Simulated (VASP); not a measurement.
Set up this calculation in VASP 6.6.1, as the native input.

| Quantity | Value |
| --- | --- |
| Task | single point |
| Functional | LDA |
| Potentials or basis | VASP PAW LDA potentials, release 64 (Be, Ru_pv) |
| Cutoff | 520 eV |
| k mesh | 11 × 11 × 11 |
| Occupations | fermi-dirac, width 0.05 eV |
| Spin | no spin polarisation |
| Dipole correction | no |
| Further INCAR settings | ALGO = Normal; EDIFF = 1e-07; NBANDS = 18 |

The structure of Be3Ru lies in POSCAR:

```
Be3Ru
1.0
   -1.5825543000      1.5825543000      3.7486461000
    1.5825543000     -1.5825543000      3.7486461000
    1.5825543000      1.5825543000     -3.7486461000
Be Ru
3 1
Direct
    0.7500000000      0.1868110150      0.4368110150
    0.2500000000      0.7500000000      0.5000000000
    0.5000000000      0.5000000000      0.0000000000
    0.0000000000      0.0000000000      0.0000000000
```

The input as run:

INCAR

```
SYSTEM = Be3Ru
ALGO = Normal
EDIFF = 1E-7
ENCUT = 520
ISIF = 2
ISMEAR = -1
LASPH = .True.
LCHARG = .False.
LREAL = .False.
LWAVE = .False.
NBANDS = 18
NELM = 60
PREC = Accurate
SIGMA = 0.05
```

KPOINTS

```
k-points
0
Gamma
  11 11 11
  0 0 0
```

Potentials or basis: VASP PAW LDA potentials, release 64 (Be, Ru_pv).

The run is started by

```sh
$ cat potpaw_LDA.64/Be/POTCAR potpaw_LDA.64/Ru_pv/POTCAR > POTCAR
$ mpirun -np 1 vasp_std > vasp.out
```

Results of the run:

```json
{
 "Pressure": "-5.6 GPa",
 "Largest force": "1.474 eV/Å",
 "Band gap on the k mesh": "zero (bands 10 and 11 overlap by 0.24 eV)"
}
```

Caveat: the cell stands under tension; forces of over 1 eV/Å act on the atoms, so gaps and moduli don't describe the material at rest.

Run time: 5.1 min on 1 thread of Oxide Virtual Turin-like Processor (shared host), peak memory 0.31 GiB.
